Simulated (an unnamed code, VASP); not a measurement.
**One calculation of BN, two programs**

```xyz
8
Lattice="4.4642 0.0000 0.0000 0.0000 4.4642 0.0000 0.0000 0.0000 2.2335" Properties=species:S:1:pos:R:3 pbc="T T T"
B     0.7774    3.6868    1.1167
B     1.4547    1.4547    0.0000
B     3.0095    3.0095    0.0000
B     3.6868    0.7774    1.1167
N     3.6267    3.6267    1.1167
N     1.3946    3.0696    0.0000
N     3.0696    1.3946    0.0000
N     0.8375    0.8375    1.1167
```

Alike in both runs: task single point; functional PBEsol; k mesh 6 × 6 × 10; occupations gaussian, width 0.05 eV; no spin polarisation.

|  | VASP | unnamed code |
| --- | --- | --- |
| version | VASP 6.6.1 | unnamed code |
| potentials or method | VASP PAW PBE potentials, release 64 (B, N) | scalar-relativistic, plane waves, PAW |
| plane-wave cutoff (eV) | 520 | 520 |
| valence electrons in the cell | 32 | 32 |

The unnamed code gave:

- gap on the k mesh at the Fermi level (eV): 3.73
- least direct gap on the mesh (eV): 5.20
- rms of the force components (eV/Å): 0.914

Task: Which values does VASP return?

Result: gap on the k mesh at the Fermi level (eV): 3.72; least direct gap on the mesh (eV): 5.19; rms of the force components (eV/Å): 0.941.

VASP's potentials were made for PBE, not for PBEsol, and the unnamed code warns of the same on its side. Atom by atom the forces differ by 0.028 eV/Å (rms over components). With one functional, cell and mesh, what is left measures potentials, basis and numerics.

How long it took:

|  | VASP | unnamed code |
| --- | --- | --- |
| wall time | not given | 5.3 s |
| run on | 1 core | 2 threads |
| processor | Intel Xeon Platinum 8375C (Ice Lake) | Arm Neoverse N1 |
| launch command | `mpirun -np 1 vasp_std > vasp.out` | `dft run input.yaml --threads 2 --pin off --max-ram 4096MiB --backend cpu --events-out ev --progress --plain --runs-dir out` |

Each run was timed once on a shared host, so it is rough. A run may also have computed things that aren't shown. The unnamed code was a development build.
